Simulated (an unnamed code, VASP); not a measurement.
**SrTe2Pb: VASP beside the unnamed code**

```
Pb Te Sr
1.0
     4.64567    0.00000    0.00000
     0.00000    4.64567    0.00000
     0.00000    0.00000   26.54802
Pb Te Sr
4 8 4
Direct
  0.00000 0.00000 0.00064
  0.50000 0.50000 0.12488
  0.00000 0.00000 0.24710
  0.50000 0.50000 0.37133
  0.50000 0.50000 0.00152
  0.00000 0.00000 0.12395
  0.50000 0.50000 0.24803
  0.00000 0.00000 0.37045
  0.50000 0.50000 0.49613
  0.00000 0.00000 0.62271
  0.50000 0.50000 0.74927
  0.00000 0.00000 0.87584
  0.00000 0.00000 0.49599
  0.50000 0.50000 0.62296
  0.00000 0.00000 0.74901
  0.50000 0.50000 0.87599
```

Alike in both runs: functional PBE; k mesh 6 × 6 × 1; occupations gaussian, width 0.03 eV; no spin polarisation.

The unnamed code relaxed the structure, and its values are those at the end. VASP's run is a single point on that final structure, the one shown.

```csv
,VASP,unnamed code
version,VASP 6.6.1,unnamed code
potentials or method,"VASP PAW PBE potentials, release 64 (Pb_d, Te, Sr_sv)","scalar-relativistic, plane waves, PAW"
plane-wave cutoff (eV),400,420
valence electrons in the cell,144,224
```

The unnamed code gave:

- gap on the k mesh at the Fermi level (eV): 1.28
- least direct gap on the mesh (eV): 1.28
- rms of the force components (eV/Å): 0.003

**Question.** What did VASP give for the same quantities?

**Answer.** gap on the k mesh at the Fermi level (eV): 1.28; least direct gap on the mesh (eV): 1.28; rms of the force components (eV/Å): 0.004.

VASP's potentials hold 144 valence electrons a cell and the unnamed code's 224, so a difference there can come from the potentials and not from the codes.

Spin-orbit coupling is off throughout.

How long it took:

- unnamed code: 9.4 s of wall time on 1 NVIDIA H100 GPU, with 2 threads of an AMD EPYC 7R13 (Zen 3).

Each time is that of a single run on a shared host, so it is rough. The unnamed code's time covers its whole relaxation, of 3 steps. The unnamed code was a development build. These times show the scale of the cost.
